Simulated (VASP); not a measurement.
A run of VASP 6.6.1 is set up as follows.

INCAR

```
ALGO     = Normal         # electronic algorithm
DIPOL    = 0.5 0.5 0.499
EDIFF    = 1E-6           # SCF threshold, eV
ENCUT    = 410            # plane-wave cutoff, eV
GGA      = PE             # functional
GGA_COMPAT= False        
IDIPOL   = 3            
ISIF     = 2              # what is computed and relaxed
ISMEAR   = 0              # smearing method
IVDW     = 12             # dispersion correction
LASPH    = True           # aspherical terms in the spheres
LCHARG   = False          # write CHGCAR
LDIPOL   = True         
LREAL    = False          # projectors in reciprocal space
LWAVE    = False          # write WAVECAR
NBANDS   = 23             # bands
NELM     = 120            # most SCF steps
NELMDL   = -8           
PREC     = Accurate       # precision mode
SIGMA    = 0.1            # smearing width, eV
```

The input KPOINTS:

```
k-points
0
Gamma
  6 6 1
```

Contents of POSCAR:

```
SnGeH2
1.0
    4.2294700000      0.0000000000      0.0000000000
   -2.1147350000      3.6628284645      0.0000000000
    0.0000000000      0.0000000000     32.0000000000
Ge Sn H
1 1 2
Direct
    0.3333333333      0.6666666667      0.5134895833
    0.6666666667      0.3333333333      0.4865104167
    0.3333333333      0.6666666667      0.5606770833
    0.6666666667      0.3333333333      0.4333854167
```

Potentials or basis: VASP PAW PBE potentials, release 64 (Ge_d, Sn_d, H).

The run is started by

```bash
$ cat potpaw_PBE.64/Ge_d/POTCAR potpaw_PBE.64/Sn_d/POTCAR potpaw_PBE.64/H/POTCAR > POTCAR
$ mpirun -np 1 vasp_std > vasp.out
```

Task: Predict the largest force.

Result: 0.605 eV/Å.

Task: Estimate the band gap on the k mesh.

Result: 1.13 eV.

Task: What does it give for the dispersion energy per atom?

Result: -0.090 eV.

Forces on the atoms (eV/Å):
```
Ge   0.000  0.000 -0.605
Sn   0.000  0.000  0.387
H    0.000  0.000  0.576
H    0.000  0.000 -0.359
```

Caveat: spin-orbit coupling is left out, which moves the levels of the heavy elements.

Timing: the PBE+D3(BJ) single point behind this (4 atoms in its input) took 2.7 min on one MPI rank of Intel Xeon (Emerald Rapids). The host was shared, so the time is rough.
